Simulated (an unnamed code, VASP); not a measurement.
LiNb3P in VASP and in the unnamed code

INCAR

```
SYSTEM = LiNb3P
ALGO = Normal
EDIFF = 1E-6
EDIFFG = -0.01
ENCUT = 600
GGA = PE
IBRION = 2
ISIF = 3
ISMEAR = 0
LASPH = .TRUE.
LCHARG = .FALSE.
LREAL = .FALSE.
LWAVE = .FALSE.
NELM = 80
NSW = 100
PREC = Accurate
SIGMA = 0.1
```

File KPOINTS:

```
k-points
0
G
  12 12 6
  0 0 0
```

File POSCAR:

```
LiNb3P
1.0
    3.3296297174      0.0000000000      0.0000000000
    0.0000000000      3.3296297174      0.0000000000
    0.0000000000      0.0000000000      7.7682878014
Li Nb P
1 3 1
Direct
    0.0000000000      0.0000000000      0.0000000000
    0.5000000000      0.5000000000      0.0000000000
    0.5000000000      0.5000000000      0.3280045197
    0.5000000000      0.5000000000      0.6719954803
    0.0000000000      0.0000000000      0.5000000000
```

Input for the unnamed code:

```yaml
crystal:
  lattice:
    - [3.3296297174, 0.0, 0.0]
    - [0.0, 3.3296297174, 0.0]
    - [0.0, 0.0, 7.7682878014]
  atoms:
    - { symbol: Li, position: [0.0, 0.0, 0.0] }
    - { symbol: Nb, position: [0.5, 0.5, 0.0] }
    - { symbol: Nb, position: [0.5, 0.5, 0.3280045197] }
    - { symbol: Nb, position: [0.5, 0.5, 0.6719954803] }
    - { symbol: P, position: [0.0, 0.0, 0.5] }
basis:
  ecutwfc: 420
kpoints:
  mp_grid: { grid: [12, 12, 6] }
hamiltonian:
  xc: pbe
scf:
  occupations: { method: gaussian, width: 0.1 }
output:
  forces: true
  stress: true
  eigenvalues: true
relax:
  adjacent_minimum: "off"
  f_tol: 0.01
  max_steps: 80
  cell: { stress_tol: 0.05 }
```

Alike in both runs: task relaxation of cell and atoms; functional PBE; k mesh 12 × 12 × 6; occupations gaussian, width 0.1 eV; no spin polarisation.

```csv
,VASP,unnamed code
version,VASP 6.6.1,unnamed code
potentials or method,"VASP PAW PBE potentials, release 64 (Li_sv, Nb_sv, P)","scalar-relativistic, plane waves, PAW"
plane-wave cutoff (eV),600,420
valence electrons in the cell,47,47
```

VASP gave:

| Quantity | Value |
| --- | --- |
| gap on the k mesh at the Fermi level, each at its own relaxed structure (eV) | none |
| relaxed volume (Å³/atom) | 17.02 |
| relaxed length of the cell vector where the two differ most in proportion (Å) | 3.328 |

Estimate the unnamed code's values.

gap on the k mesh at the Fermi level, each at its own relaxed structure (eV): none; relaxed volume (Å³/atom): 17.05; relaxed length of the cell vector where the two differ most in proportion (Å): 3.333.

A gap of «none» marks a metal or a gap that the smearing closes.

Noted on VASP's run: the cutoff is under 1.25 times that of the potentials, so the pressure is a little rough.

Run times:

|  | VASP | unnamed code |
| --- | --- | --- |
| wall time | not given | 59 s |
| run on | 1 core | 1 thread |
| processor | Intel Xeon 6975P-C (Granite Rapids) | Intel Xeon Platinum 8581C (Emerald Rapids) |
| launch command | `mpirun -np 1 vasp_std > vasp.out` | `dft run input.yaml --threads 1 --pin off --max-ram 2560MiB --backend cpu --events-out ev --progress --plain --runs-dir out` |

Each run was timed once on a shared host, so it is rough. The unnamed code's time covers its whole relaxation, of 6 steps. The unnamed code was a development build.
